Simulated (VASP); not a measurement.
# CsH in VASP: notebook

The runs below take CsH through single point, with PBEsol.

All numbers are computed with VASP 6.6.1; they aren't measurements. Logs are shortened: lines on timing, memory, paths and dates and some standing lists are left out, and cuts for length are marked.

## 1. The cell of the first run

The cell holds a slab with vacuum, 4 atoms: a = 4.420 Å, b = 6.250 Å, c = 18.210 Å, α = 90.00°, β = 90.00°, γ = 90.00°.

## 2. Single point, PBEsol

Contents of INCAR:

```
SYSTEM = CsH
  PREC = Accurate
  ENCUT = 520
  EDIFF = 1E-7
  ISMEAR = -1
  SIGMA = 0.02
  LREAL = .FALSE.
  LASPH = .TRUE.
  NELM = 100
  ALGO = Normal
  ISIF = 2
  LWAVE = .FALSE.
  LCHARG = .FALSE.
  LDIPOL = .TRUE.
  IDIPOL = 3
  DIPOL = 0.5 0.5 0.500
  GGA = PS
  NBANDS = 18
```

Contents of KPOINTS:

```
Automatic mesh
0
G
  7 5 1
  0 0 0
```

Contents of POSCAR:

```
CsH
1.0
    4.4196356466      0.0000000000      0.0000000000
    0.0000000000      6.2503086722      0.0000000000
    0.0000000000      0.0000000000     18.2098000000
Cs H
2 2
Direct
    0.2500000000      0.0000000000      0.4393233912
    0.7500000000      0.5000000000      0.5606766088
    0.2500000000      0.5000000000      0.4393233912
    0.7500000000      0.0000000000      0.5606766088
```

Potentials or basis: VASP PAW PBE potentials, release 64 (Cs_sv, H).

On the command line:

```bash
cat potpaw_PBE.64/Cs_sv/POTCAR potpaw_PBE.64/H/POTCAR > POTCAR
mpirun -np 1 vasp_std > vasp.out
```

OUTCAR:

```text
SYSTEM = CsH
   PREC = Accurate
   ENCUT = 520
   EDIFF = 1E-7
   ISMEAR = -1
   LREAL = .FALSE.
   LASPH = .TRUE.
   NELM = 100
   ISIF = 2
   GGA = PS

 ion  position               nearest neighbor table
   1  0.250  0.000  0.439-
   2  0.750  0.500  0.561-
   3  0.250  0.500  0.439-
   4  0.750  0.000  0.561-

  LATTYP: Found a simple orthorhombic cell.
 ALAT       =     4.4196356466
 B/A-ratio  =     1.4142135624
 C/A-ratio  =     4.1202038937

  Lattice vectors:

 A1 = (   4.4196356466,   0.0000000000,   0.0000000000)
 A2 = (   0.0000000000,   6.2503086722,   0.0000000000)
 A3 = (   0.0000000000,   0.0000000000,  18.2098000000)

Analysis of symmetry for initial positions (statically):
=====================================================================
 Subroutine PRICEL returns:
 Original cell was already a primitive cell.

 Routine SETGRP: Setting up the symmetry group for a
 simple orthorhombic supercell.

 Subroutine GETGRP returns: Found  8 space group operations
 (whereof  2 operations were pure point group operations)
 out of a pool of  8 trial point group operations.

The static configuration has the point symmetry C_1h.
 The point group associated with its full space group is D_2h.

Analysis of symmetry for dynamics (positions and initial velocities):
=====================================================================
 Subroutine PRICEL returns:
 Original cell was already a primitive cell.

 Routine SETGRP: Setting up the symmetry group for a
 simple orthorhombic supercell.

 Subroutine GETGRP returns: Found  8 space group operations
 (whereof  2 operations were pure point group operations)
 out of a pool of  8 trial point group operations.

The dynamic configuration has the point symmetry C_1h.
 The point group associated with its full space group is D_2h.

 Subroutine INISYM returns: Found  8 space group operations
 (whereof  2 operations are pure point group operations),
 and found     1 'primitive' translations

----------------------------------------------------------------------------------------

                                     Primitive cell

  volume of cell :     503.0291

  direct lattice vectors                    reciprocal lattice vectors
     4.419635647  0.000000000  0.000000000     0.226262995  0.000000000  0.000000000
     0.000000000  6.250308672  0.000000000     0.000000000  0.159992098  0.000000000
     0.000000000  0.000000000 18.209800000     0.000000000  0.000000000  0.054915485

  length of vectors
     4.419635647  6.250308672 18.209800000     0.226262995  0.159992098  0.054915485

  position of ions in fractional coordinates (direct lattice)
     0.250000000  0.000000000  0.439323391
     0.750000000  0.500000000  0.560676609
     0.250000000  0.500000000  0.439323391
     0.750000000  0.000000000  0.560676609

  ion indices of the primitive-cell ions
   primitive index   ion index
                 1           1
                 2           2
                 3           3
                 4           4

----------------------------------------------------------------------------------------

 KPOINTS: Automatic mesh

Automatic generation of k-mesh.
 Grid dimensions read from file:
 generate k-points for:    7    5    1

 Generating k-lattice:

  Cartesian coordinates                     Fractional coordinates (reciprocal lattice)
     0.032323285  0.000000000  0.000000000     0.142857143  0.000000000  0.000000000
     0.000000000  0.031998420  0.000000000     0.000000000  0.200000000  0.000000000
     0.000000000  0.000000000  0.054915485     0.000000000  0.000000000  1.000000000

  Length of vectors
     0.032323285  0.031998420  0.054915485

  Shift w.r.t. Gamma in fractional coordinates (k-lattice)
     0.000000000  0.000000000  0.000000000

 Subroutine IBZKPT returns following result:
 ===========================================

 Found     12 irreducible k-points:

 Following reciprocal coordinates:
            Coordinates               Weight
  0.000000  0.000000  0.000000      1.000000
  0.142857  0.000000  0.000000      2.000000
  0.285714  0.000000  0.000000      2.000000
  0.428571  0.000000  0.000000      2.000000
  0.000000  0.200000  0.000000      2.000000
  0.142857  0.200000  0.000000      4.000000
  0.285714  0.200000  0.000000      4.000000
  0.428571  0.200000  0.000000      4.000000
  0.000000  0.400000  0.000000      2.000000
  0.142857  0.400000  0.000000      4.000000
  0.285714  0.400000  0.000000      4.000000
  0.428571  0.400000  0.000000      4.000000
   k-points           NKPTS =     12   k-points in BZ     NKDIM =     12   number of bands    NBANDS=     18
   number of dos      NEDOS =    301   number of ions     NIONS =      4
   total plane-waves  NPLWV = 241920
   dimension x,y,z NGX =    36 NGY =   48 NGZ =  140
   dimension x,y,z NGXF=    72 NGYF=   96 NGZF=  280
   ions per type =               2   2
   NGX,Y,Z   is equivalent  to a cutoff of  13.54, 12.77, 12.78 a.u.
   NGXF,Y,Z  is equivalent  to a cutoff of  27.08, 25.53, 25.56 a.u.
 SYSTEM =  CsH
   PREC   = accura    normal or accurate (medium, high low for compatibility)
   ISTART =      0    job   : 0-new  1-cont  2-samecut
   ICHARG =      2    charge: 1-file 2-atom 10-const
   ISPIN  =      1    spin polarized calculation?
   LNONCOLLINEAR =      F non collinear calculations
   LSORBIT =      F    spin-orbit coupling
   LASPH  =      T    aspherical Exc in radial PAW
   ENCUT  =  520.0 eV  38.22 Ry    6.18 a.u.   8.22 11.62 33.86*2*pi/ulx,y,z
   NELM   =    100;   NELMIN=  2; NELMDL= -5     # of ELM steps
   EDIFF  = 0.1E-06   stopping-criterion for ELM
   LREAL  =      F    real-space projection
   EDIFFG = 0.1E-05   stopping-criterion for IOM
   NSW    =      0    number of steps for IOM
   IBRION =     -1    ionic relax: 0-MD 1-quasi-New 2-CG
   NFREE  =      0    steps in history (QN), initial steepest desc. (CG)
   ISIF   =      2    stress and relaxation
   ISYM   =      2    0-nonsym 1-usesym 2-fastsym
   POTIM  = 0.5000    time-step for ionic-motion
   TEBEG  =    0.0;   TEEND  =   0.0 temperature during run
   PSTRESS=    0.0 pullay stress
   NELECT =      20.0000    total number of electrons
   NUPDOWN=      -1.0000    fix difference up-down
   EMIN   =  10.00;   EMAX   =-10.00  energy-range for DOS
   EFERMI =   0.00;   METHOD = LEGACY
   ISMEAR =    -1;   SIGMA  =   0.02  broadening in eV -4-tet -1-fermi 0-gaus
   EFERMI_NEDOS =   21; number of points for ismear=-14 and -15
   IALGO  =     38    algorithm
   IMIX   =      4    mixing-type and parameters
     AMIX     =   0.40;   BMIX     =  1.00
     AMIX_MAG =   1.60;   BMIX_MAG =  1.00
  volume/ion in A,a.u.               =     125.76       848.65
  Fermi-wavevector in a.u.,A,eV,Ry     =   0.558754  1.055892  4.247817  0.312206
  Thomas-Fermi vector in A             =   1.593911
   LORBIT       =      0    0 simple, 1 ext, 2 COOP (PROOUT), +10 PAW based schemes
   GGA     = PS    functional components
   LHFCALC =     F    Hartree Fock is set to
   AEXX    =    0.0000 exact exchange contribution
   IVDW    =     0    specifies the selected vdW correction
   LEPSILON=     F    determine dielectric tensor
   LRPA    =     F    only Hartree local field effects (RPA)
 non-spin polarized calculation
  energy-cutoff  :      520.00
  volume of cell :      503.03
 maximum number of plane-waves:     13564
 NGX is ok and might be reduce to    36
   NGX = 17   NGY = 23   NGZ = 67

 dipolmoment           0.000000      0.000000     -0.000000 electrons x Angstroem

 number of electron      19.9999996 magnetization

 dipolmoment           0.000000      0.000000      0.000000 electrons x Angstroem

 Free energy of the ion-electron system (eV)
  ---------------------------------------------------
  ext. energy  EPLUGINS =         0.00000000
  ---------------------------------------------------
  free energy    TOTEN  =        -8.41141228 eV

  energy without entropy =       -8.41141228  energy(sigma->0) =       -8.41141228

 E-fermi :  -1.9942     XC(G=0):  -2.4833

 val. band max:       -2.4849665197   @ k =   0.4286   0.4000   0.0000
 cond. band min:      -0.1411597374   @ k =   0.0000   0.0000   0.0000
 fundamental gap:      2.3438067823
 Fermi energy:        -1.9942392748

 k-point     1 :       0.0000    0.0000    0.0000
  band No.  band energies     occupation
      1     -24.2451      2.00000
      2     -24.1844      2.00000
      3     -11.1576      2.00000
      4     -11.1351      2.00000
      5     -11.0075      2.00000
      6     -10.9332      2.00000
[... 10 lines left out ...]
     17       2.2831      0.00000
     18       2.4322      0.00000

 k-point     2 :       0.1429    0.0000    0.0000
  band No.  band energies     occupation
      1     -24.2362      2.00000
      2     -24.1813      2.00000
      3     -11.1521      2.00000
      4     -11.1059      2.00000
      5     -11.0635      2.00000
      6     -10.9608      2.00000
[... 10 lines left out ...]
     17       2.0924      0.00000
     18       2.3421      0.00000

 k-point     3 :       0.2857    0.0000    0.0000
  band No.  band energies     occupation
      1     -24.2142      2.00000
      2     -24.1760      2.00000
      3     -11.2458      2.00000
      4     -11.2159      2.00000
      5     -11.0284      2.00000
      6     -10.9946      2.00000
[... 10 lines left out ...]
     17       2.4263      0.00000
     18       2.4788      0.00000

 k-point     4 :       0.4286    0.0000    0.0000
  band No.  band energies     occupation
      1     -24.1909      2.00000
      2     -24.1773      2.00000
      3     -11.3802      2.00000
      4     -11.3614      2.00000
      5     -10.9795      2.00000
      6     -10.9564      2.00000
[... 123 lines left out ...]
      4     -11.2057      2.00000
      5     -11.0009      2.00000
      6     -10.9466      2.00000
[... 10 lines left out ...]
     17       2.0194      0.00000
     18       2.1324      0.00000

 k-point    11 :       0.2857    0.4000    0.0000
  band No.  band energies     occupation
      1     -24.2006      2.00000
      2     -24.1888      2.00000
      3     -11.2631      2.00000
      4     -11.2592      2.00000
      5     -11.0877      2.00000
      6     -11.0492      2.00000
[... 10 lines left out ...]
     17       2.2367      0.00000
     18       2.3415      0.00000

 k-point    12 :       0.4286    0.4000    0.0000
  band No.  band energies     occupation
      1     -24.1858      2.00000
      2     -24.1816      2.00000
      3     -11.3998      2.00000
      4     -11.3953      2.00000
      5     -11.0231      2.00000
      6     -11.0128      2.00000
[... 10 lines left out ...]
     17       2.4622      0.00000
     18       2.5613      0.00000

------------------------ aborting loop because EDIFF is reached ----------------------------------------

 vacuum level on the upper side and lower side of the slab       (xc-potential included)        -0.039        -0.039

  FORCE on cell =-STRESS in cart. coord.  units (eV):
  Direction    XX          YY          ZZ          XY          YZ          ZX
  --------------------------------------------------------------------------------------
  -------------------------------------------------------------------------------------
  Total        0.2965532     -1.7078318     -1.0829806     -0.0000000      0.0000000     -0.0000000
  in kB        0.9445394     -5.4395449     -3.4493570     -0.0000000      0.0000000     -0.0000000
  external PRESSURE =      -2.6481208 kB  Pullay stress =       0.0000000 kB

 VOLUME and BASIS-vectors are now :
 -----------------------------------------------------------------------------
  energy-cutoff  :      520.00
  volume of cell :      503.03
      direct lattice vectors                 reciprocal lattice vectors
     4.419635647  0.000000000  0.000000000     0.226262995  0.000000000  0.000000000
     0.000000000  6.250308672  0.000000000     0.000000000  0.159992098  0.000000000
     0.000000000  0.000000000 18.209800000     0.000000000  0.000000000  0.054915485

 POSITION                                       TOTAL-FORCE (eV/Angst)
 -----------------------------------------------------------------------------------
      1.10491      0.00000      7.99999         0.000000     -0.000000      0.173289
      3.31473      3.12515     10.20981         0.000000      0.000000     -0.173289
      1.10491      3.12515      7.99999         0.000000      0.000000      0.303441
      3.31473      0.00000     10.20981         0.000000      0.000000     -0.303441
 -----------------------------------------------------------------------------------
    total drift:                               -0.000000      0.000000      0.000000

  FREE ENERGIE OF THE ION-ELECTRON SYSTEM (eV)
  ---------------------------------------------------
  free  energy   TOTEN  =        -8.4114122754 eV

  energy  without entropy=       -8.4114122754  energy(sigma->0) =       -8.41141228

 vacuum level on the upper side and lower side of the slab         0.823         0.823
```

Wall time 3.4 min (1 thread of Intel Xeon Platinum 8275CL at 3.00GHz (Skylake/Cascade Lake), shared host); peak memory 0.54 GiB.

Results:

```
Free energy            : -8.4114 eV
Largest force          : 0.303 eV/Å
Band gap on the k mesh : 2.34 eV (least direct gap 2.62 eV)
```

Forces on the atoms (eV/Å):
```
Cs   0.000  0.000  0.173
Cs   0.000  0.000 -0.173
H    0.000  0.000  0.303
H    0.000  0.000 -0.303
```

Levels at points of the mesh, in eV from the valence-band top:
```
           k point  band 7  band 8  band 9  band 10  band 11  band 12  band 13  band 14
(0.00, 0.00, 0.00)   -8.30   -8.25   -0.99    -0.54     2.34     2.81     3.30     3.62
```

Caveat: the PAW data sets were made with another functional, which shifts forces and pressure a little; spin-orbit coupling is left out, which moves the levels of the heavy elements.

## 3. Single point, PBEsol

Contents of INCAR:

```
PREC = Accurate ; ENCUT = 520
EDIFF = 1E-7 ; ISMEAR = -1
SIGMA = 0.02 ; LREAL = False
LASPH = True ; NELM = 60
ALGO = Normal ; ISIF = 2
LWAVE = False ; LCHARG = False
LDIPOL = True ; IDIPOL = 3
DIPOL = 0.5 0.5 0.500 ; GGA = PS
NBANDS = 18
```

Contents of KPOINTS:

```
regular mesh
0
Gamma
  7 5 1
```

Contents of POSCAR:

```
CsH
1.0
    4.4196356466      0.0000000000      0.0000000000
    0.0000000000      6.2503086722      0.0000000000
    0.0000000000      0.0000000000     18.2098000000
Cs H
2 2
Direct
    0.2500000000      0.0000000000      0.4421416276
    0.7500000000      0.5000000000      0.5578579024
    0.2500000000      0.5000000000      0.4593661583
    0.7500000000      0.0000000000      0.5406343117
```

Potentials or basis: VASP PAW PBE potentials, release 64 (Cs_sv, H).

On the command line:

```bash
cat potpaw_PBE.64/Cs_sv/POTCAR potpaw_PBE.64/H/POTCAR > POTCAR
mpirun -np 1 vasp_std > vasp.out
```

Run time: 3.4 min. Hardware: 1 thread of Intel Xeon Platinum 8275CL at 3.00GHz (Skylake/Cascade Lake), shared host; peak memory 0.57 GiB.

Results (log left out):

* Free energy: -8.5400 eV
* Largest force: 0.009 eV/Å
* Band gap on the k mesh: 2.33 eV (least direct gap 2.76 eV)

Forces in eV/Å, atoms in the order of the input:
```
Cs   0.000  0.000 -0.009
Cs   0.000  0.000  0.009
H    0.000  0.000 -0.003
H    0.000  0.000  0.003
```

Levels at points of the mesh, in eV from the valence-band top:
```csv
k point,band 6,band 7,band 8,band 9,band 10,band 11,band 12,band 13,band 14,band 15
"(0.00, 0.00, 0.00)",-8.12,-7.97,-7.95,-0.94,-0.50,2.33,2.64,3.37,3.60,4.34
```

Caveat: the PAW data sets were made with another functional, which shifts forces and pressure a little; spin-orbit coupling is left out, which moves the levels of the heavy elements.
